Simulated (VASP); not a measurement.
LiNbO3:

```
Li Nb O
1.0
     2.64490    1.52703    4.61617
    -2.64490    1.52703    4.61617
     0.00000   -3.05407    4.61617
Li Nb O
2 2 6
Direct
  0.25000 0.25000 0.25000
  0.75000 0.75000 0.75000
  0.00000 0.00000 0.00000
  0.50000 0.50000 0.50000
  0.14355 0.35645 0.75000
  0.75000 0.14355 0.35645
  0.35645 0.75000 0.14355
  0.85645 0.64355 0.25000
  0.25000 0.85645 0.64355
  0.64355 0.25000 0.85645
```

| Property | Result |
| --- | --- |
| Program | VASP 6.6.1 |
| Task | relaxation of cell and atoms |
| Functional | PBE |
| Potentials or basis | VASP PAW PBE potentials, release 64 (Li_sv, Nb_sv, O) |
| Cutoff | 600 eV |
| k mesh | 6 × 6 × 6 |
| Occupations | gaussian, width 0.02 eV |
| Spin | no spin polarisation |

At the start: pressure -2.1 GPa; volume 11.19 Å³/atom.

**Question.** Where does the relaxation end?

**Answer.** Over 16 steps the energy falls by 7.8 meV/atom and the volume is 10.83 Å³/atom (-3.2 %); space group R-3c (No. 167, to 0.1 Å) before and after.

Step by step:
| step | energy change (eV) | largest force (eV/Å) | pressure (GPa) | volume (Å³) |
| --- | --- | --- | --- | --- |
| 1 | 0.0000 | 0.2314 | -2.09 | 111.86 |
| 2 | -0.0236 | 0.3223 | 1.45 | 109.52 |
| 3 | -0.0236 | 0.3236 | 1.51 | 109.48 |
| 4 | -0.0446 | 0.2586 | 1.24 | 109.15 |
| 5 | -0.0761 | 0.0294 | 0.45 | 108.16 |
| 6 | -0.0763 | 0.0047 | 0.37 | 108.06 |
| 7 | -0.0774 | 0.0090 | -0.22 | 108.42 |
| 8 | -0.0774 | 0.0113 | -0.32 | 108.48 |
| 9 | -0.0779 | 0.0082 | -0.02 | 108.36 |
| 10 | -0.0779 | 0.0073 | -0.03 | 108.37 |
| 11 | -0.0779 | 0.0068 | -0.03 | 108.37 |
| 12 | -0.0779 | 0.0065 | -0.02 | 108.34 |
| 13 | -0.0779 | 0.0042 | 0.08 | 108.26 |
| 14 | -0.0779 | 0.0049 | 0.05 | 108.29 |
| 15 | -0.0779 | 0.0030 | 0.03 | 108.29 |
| 16 | -0.0779 | 0.0010 | -0.01 | 108.29 |

Final structure:
```
CELL_PARAMETERS angstrom
2.60953 1.50661 4.59069
-2.60953 1.50661 4.59069
0.00000 -3.01322 4.59069
ATOMIC_POSITIONS crystal
Li 0.25000 0.25000 0.25000
Li 0.75000 0.75000 0.75000
Nb 0.00000 0.00000 0.00000
Nb 0.50000 0.50000 0.50000
O 0.13026 0.36974 0.75000
O 0.75000 0.13026 0.36974
O 0.36974 0.75000 0.13026
O 0.86974 0.63026 0.25000
O 0.25000 0.86974 0.63026
O 0.63026 0.25000 0.86974
```

Caveat: the cutoff is under 1.25 times the usual one of these potentials, so pressure, stress and relaxed cells hold a basis-set (Pulay) error.

Run time: the PBE cell relaxation behind this (10 atoms in its input) took 14 min of wall time on one MPI rank of Intel Xeon 6975P-C (Granite Rapids). The command was `mpirun -np 1 vasp_std > vasp.out`. The host was shared with other jobs, which can slow a run.
